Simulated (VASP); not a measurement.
Write the native input for VASP 6.6.1 that does the following.

```
Task                   : single point
Functional             : r2SCAN
Potentials or basis    : VASP PAW PBE potentials, release 64 (Zn, Ga_d, Ru_pv)
Cutoff                 : 520 eV
k mesh                 : 7 × 7 × 7
Occupations            : fermi-dirac, width 0.1 eV
Spin                   : no spin polarisation
Dipole correction      : no
Further INCAR settings : ALGO = Normal; EDIFF = 1e-07; NBANDS = 83
```

The system is Zn3Ga4Ru4.

```
CELL_PARAMETERS angstrom
-3.49537 3.49537 3.49537
3.49537 -3.49537 3.49537
3.49537 3.49537 -3.49537
ATOMIC_POSITIONS crystal
Zn 0.00000 0.50000 0.50000
Zn 0.50000 0.00000 0.50000
Zn 0.50000 0.50000 0.00000
Ga 0.58000 0.58000 0.58000
Ga 0.42000 0.00000 0.00000
Ga 0.00000 0.00000 0.42000
Ga 0.00000 0.42000 0.00000
Ru 0.24000 0.24000 0.24000
Ru 0.76000 0.00000 0.00000
Ru 0.00000 0.00000 0.76000
Ru 0.00000 0.76000 0.00000
```

These files were run (other wordings do the same):

POSCAR

```
Zn3Ga4Ru4
1.0
   -3.4953690000      3.4953690000      3.4953690000
    3.4953690000     -3.4953690000      3.4953690000
    3.4953690000      3.4953690000     -3.4953690000
Zn Ga Ru
3 4 4
Direct
    0.0000000000      0.5000000000      0.5000000000
    0.5000000000      0.0000000000      0.5000000000
    0.5000000000      0.5000000000      0.0000000000
    0.5800000000      0.5800000000      0.5800000000
    0.4200000000      0.0000000000      0.0000000000
    0.0000000000      0.0000000000      0.4200000000
    0.0000000000      0.4200000000      0.0000000000
    0.2400000000      0.2400000000      0.2400000000
    0.7600000000      0.0000000000      0.0000000000
    0.0000000000      0.0000000000      0.7600000000
    0.0000000000      0.7600000000      0.0000000000
```

INCAR.step1

```
PREC = Accurate ; ENCUT = 520
ISMEAR = -1 ; SIGMA = 0.1
LREAL = False ; LASPH = True
NELM = 80 ; NBANDS = 83
GGA = PE ; ALGO = Normal
EDIFF = 1E-4 ; LWAVE = True
LCHARG = False
```

INCAR.step2

```
PREC = Accurate ; ENCUT = 520
EDIFF = 1E-7 ; ISMEAR = -1
SIGMA = 0.1 ; LREAL = False
LASPH = True ; NELM = 80
ALGO = Normal ; ISIF = 2
LWAVE = False ; LCHARG = True
METAGGA = R2SCAN ; LMIXTAU = True
LELF = True ; LVHAR = True
NBANDS = 83 ; ISTART = 1
```

KPOINTS

```
regular mesh
0
Gamma
  7 7 7
```

Potentials or basis: VASP PAW PBE potentials, release 64 (Zn, Ga_d, Ru_pv).

Launch:

```console
$ cat potpaw_PBE.64/Zn/POTCAR potpaw_PBE.64/Ga_d/POTCAR potpaw_PBE.64/Ru_pv/POTCAR > POTCAR
$ cp INCAR.step1 INCAR
$ mpirun -np 1 vasp_std > vasp.out
$ cp INCAR.step2 INCAR
$ mpirun -np 1 vasp_std > vasp.out
```

Results of the run:

```json
{"Pressure": "34.9 GPa", "Largest force": "5.494 eV/Å", "Band gap on the k mesh": "zero (bands 72 and 73 overlap by 0.41 eV)"}
```

Caveat: the cell stands under pressure; the PAW data sets were made with another functional, which shifts forces and pressure a little.

Run time: 26 min on 1 thread of Intel Xeon 8481C, with other jobs on the host, peak memory 0.51 GiB.
